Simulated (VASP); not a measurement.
# Hf3MoSeS (an interface model) in VASP: notebook, part 2 of 2

VASP 6.6.1. The steps go on from the part before.

**3. Single point, PBEsol**

The input, INCAR:

```
SYSTEM = Hf3MoSeS
PREC = Accurate
ENCUT = 400
EDIFF = 1E-6
ISMEAR = 1
SIGMA = 0.1
LREAL = .FALSE.
LASPH = .TRUE.
NELM = 120
ALGO = Normal
ISIF = 2
LWAVE = .FALSE.
LCHARG = .FALSE.
LDIPOL = .TRUE.
IDIPOL = 3
DIPOL = 0.5 0.5 0.485
GGA = PS
NBANDS = 37
GGA_COMPAT = .FALSE.
NELMDL = -8
```

The input, KPOINTS:

```
regular mesh
0
G
  8 8 1
  0 0 0
```

The input, POSCAR:

```
Hf3MoSeS
1.0
    3.2029164583      0.0000000000      0.0000000000
   -1.6014582291      2.7738070191      0.0000000000
    0.0000000000      0.0000000000     25.3884903965
Hf S Mo Se
3 1 1 1
Direct
    0.6666666667      0.3333333333      0.2757154872
    0.3333333333      0.6666666667      0.3665428560
    0.6666666667      0.3333333333      0.4669739514
    0.3333333333      0.6666666667      0.5343459015
    0.6666666667      0.3333333333      0.5994948993
    0.3333333333      0.6666666667      0.6655484250
```

Potentials or basis: VASP PAW PBE potentials, release 64 (Hf_pv, S, Mo_sv, Se).

Command:

```console
$ cat potpaw_PBE.64/Hf_pv/POTCAR potpaw_PBE.64/S/POTCAR potpaw_PBE.64/Mo_sv/POTCAR potpaw_PBE.64/Se/POTCAR > POTCAR
$ mpirun -np 1 vasp_std > vasp.out
```

OUTCAR:

```text
SYSTEM = Hf3MoSeS
   PREC = Accurate
   ENCUT = 400
   EDIFF = 1E-6
   ISMEAR = 1
   LREAL = .FALSE.
   LASPH = .TRUE.
   NELM = 120
   ISIF = 2
   GGA = PS
   NELMDL = -8

 ion  position               nearest neighbor table
   1  0.667  0.333  0.276-   2 2.96   2 2.96   2 2.96
   2  0.333  0.667  0.367-   1 2.96   1 2.96   1 2.96   3 3.15   3 3.15   3 3.15
   3  0.667  0.333  0.467-   4 2.52   4 2.52   4 2.52   2 3.15   2 3.15   2 3.15   5 3.36
   4  0.333  0.667  0.534-   5 2.48   5 2.48   5 2.48   3 2.52   3 2.52   3 2.52
   5  0.667  0.333  0.599-   4 2.48   4 2.48   4 2.48   6 2.50   6 2.50   6 2.50   3 3.36
   6  0.333  0.667  0.666-   5 2.50   5 2.50   5 2.50

  LATTYP: Found a hexagonal cell.
 ALAT       =     3.2029164583
 C/A-ratio  =     7.9266789275

  Lattice vectors:

 A1 = (   3.2029164583,   0.0000000000,   0.0000000000)
 A2 = (  -1.6014582291,   2.7738070191,   0.0000000000)
 A3 = (   0.0000000000,   0.0000000000,  25.3884903965)

Analysis of symmetry for initial positions (statically):
=====================================================================
 Subroutine PRICEL returns:
 Original cell was already a primitive cell.

 Routine SETGRP: Setting up the symmetry group for a
 hexagonal supercell.

 Subroutine GETGRP returns: Found  6 space group operations
 (whereof  6 operations were pure point group operations)
 out of a pool of 24 trial point group operations.

The static configuration has the point symmetry C_3v.

Analysis of symmetry for dynamics (positions and initial velocities):
=====================================================================
 Subroutine PRICEL returns:
 Original cell was already a primitive cell.

 Routine SETGRP: Setting up the symmetry group for a
 hexagonal supercell.

 Subroutine GETGRP returns: Found  6 space group operations
 (whereof  6 operations were pure point group operations)
[... 121 lines left out ...]
   LHFCALC =     F    Hartree Fock is set to
   AEXX    =    0.0000 exact exchange contribution
   IVDW    =     0    specifies the selected vdW correction
   LEPSILON=     F    determine dielectric tensor
   LRPA    =     F    only Hartree local field effects (RPA)
 non-spin polarized calculation
 Methfessel and Paxton  Order N= 1 SIGMA  =   0.10
  energy-cutoff  :      400.00
  volume of cell :      225.56
 maximum number of plane-waves:      4123
 NGX is ok and might be reduce to    24
   NGX = 11   NGY = 11   NGZ = 83

 dipolmoment           0.000000      0.000000      0.005962 electrons x Angstroem

 number of electron      56.0000004 magnetization

 dipolmoment           0.000000      0.000000     -0.014842 electrons x Angstroem

 Free energy of the ion-electron system (eV)
  ---------------------------------------------------
  ext. energy  EPLUGINS =         0.00000000
  ---------------------------------------------------
  free energy    TOTEN  =       -53.33658107 eV

  energy without entropy =      -53.33199002  energy(sigma->0) =      -53.33505072

 E-fermi :   1.4253     XC(G=0):  -6.4582

 val. band max:        1.4068637799   @ k =   0.0000   0.0000   0.0000
 cond. band min:       1.4438758778   @ k =   0.3750   0.1250   0.0000
 fundamental gap:      0.0370120979
 Fermi energy:         1.4252976877

 k-point     1 :       0.0000    0.0000    0.0000
  band No.  band energies     occupation
      1     -60.2624      2.00000
      2     -34.5782      2.00000
      3     -34.2096      2.00000
      4     -34.2096      2.00000
      5     -29.5863      2.00000
      6     -29.2725      2.00000
[... 389 lines left out ...]
     36       4.7160      0.00000
     37       5.4528      0.00000

------------------------ aborting loop because EDIFF is reached ----------------------------------------

 vacuum level on the upper side and lower side of the slab       (xc-potential included)        -0.161         0.133

  FORCE on cell =-STRESS in cart. coord.  units (eV):
  Direction    XX          YY          ZZ          XY          YZ          ZX
  --------------------------------------------------------------------------------------
  -------------------------------------------------------------------------------------
  Total        0.0658311      0.0658311      0.6561698      0.0000000      0.0000000      0.0000000
  in kB        0.4676090      0.4676090      4.6608821      0.0000000      0.0000000      0.0000000
  external PRESSURE =       1.8653667 kB  Pullay stress =       0.0000000 kB

 VOLUME and BASIS-vectors are now :
 -----------------------------------------------------------------------------
  energy-cutoff  :      400.00
  volume of cell :      225.56
      direct lattice vectors                 reciprocal lattice vectors
     3.202916458  0.000000000  0.000000000     0.312215449  0.180257673  0.000000000
    -1.601458229  2.773807019  0.000000000     0.000000000  0.360515347  0.000000000
     0.000000000  0.000000000 25.388490396     0.000000000  0.000000000  0.039387927

 POSITION                                       TOTAL-FORCE (eV/Angst)
 -----------------------------------------------------------------------------------
      1.60146      0.92460      7.00000        -0.000000     -0.000000     -0.038579
     -0.00000      1.84920      9.30597         0.000000     -0.000000     -0.064660
      1.60146      0.92460     11.85576         0.000000     -0.000000      0.008820
     -0.00000      1.84920     13.56624         0.000000     -0.000000     -0.001622
      1.60146      0.92460     15.22027        -0.000000      0.000000      0.017570
     -0.00000      1.84920     16.89727         0.000000     -0.000000      0.078471
 -----------------------------------------------------------------------------------
    total drift:                               -0.000000      0.000000     -0.000068

  FREE ENERGIE OF THE ION-ELECTRON SYSTEM (eV)
  ---------------------------------------------------
  free  energy   TOTEN  =       -53.3365810723 eV

  energy  without entropy=      -53.3319900225  energy(sigma->0) =      -53.33505072

 vacuum level on the upper side and lower side of the slab         5.587         5.894
```

OSZICAR:

```text
N       E                     dE             d eps       ncg     rms          rms(c)
DAV:   1     0.308991520601E+03    0.30899E+03   -0.27747E+04   940   0.109E+03
DAV:   2    -0.362738575707E+02   -0.34527E+03   -0.33711E+03   898   0.310E+02
DAV:   3    -0.568511182602E+02   -0.20577E+02   -0.20086E+02   960   0.591E+01
[... 13 lines left out ...]
DAV:  85    -0.533365603314E+02   -0.18244E-04   -0.20012E-06   555   0.458E-03    0.171E-02
DAV:  86    -0.533365697824E+02   -0.94509E-05   -0.73478E-07   555   0.348E-03    0.166E-02
DAV:  87    -0.533365760913E+02   -0.63089E-05   -0.82746E-07   546   0.259E-03    0.911E-03
DAV:  88    -0.533365807781E+02   -0.46868E-05   -0.42169E-07   533   0.186E-03    0.488E-03
DAV:  89    -0.533365810723E+02   -0.29426E-06   -0.11548E-07   500   0.117E-03
   1 F= -.53336581E+02 E0= -.53335051E+02  d E =-.459105E-02
```

stdout:

```text
POSCAR found type information on POSCAR HfS MoSe
 POSCAR found :  4 types and       6 ions
 scaLAPACK will be used
 -----------------------------------------------------------------------------
|                                                                             |
|                                                                             |
|     You enforced a specific xc type in the INCAR file but a different       |
|     I HOPE YOU KNOW WHAT YOU ARE DOING!                                     |
|                                                                             |
 -----------------------------------------------------------------------------

 LDA part: xc-table for (Slater+PW92), standard interpolation
 POSCAR, INCAR and KPOINTS ok, starting setup
 FFT: planning ... GRIDC
 FFT: planning ... GRID_SOFT
 FFT: planning ... GRID
 WAVECAR not read
 entering main loop
```

It took 7.4 min on 1 thread of Intel Xeon 8481C, shared host; peak memory 0.34 GiB.

What came out:

* Free energy: -53.3366 eV
* Largest force: 0.078 eV/Å
* Band gap on the k mesh: zero (bands 28 and 29 overlap by 0.58 eV)

Forces in eV/Å, atoms in the order of the input:
```
Hf   0.000  0.000 -0.039
Hf   0.000  0.000 -0.065
Hf   0.000  0.000  0.009
S    0.000  0.000 -0.002
Mo   0.000  0.000  0.018
Se   0.000  0.000  0.078
```

Caveat: the PAW data sets were made with another functional, which shifts forces and pressure a little; spin-orbit coupling is left out, which moves the levels of the heavy elements.

The gap in the log of VASP goes by the Fermi energy; the results here count the filled bands.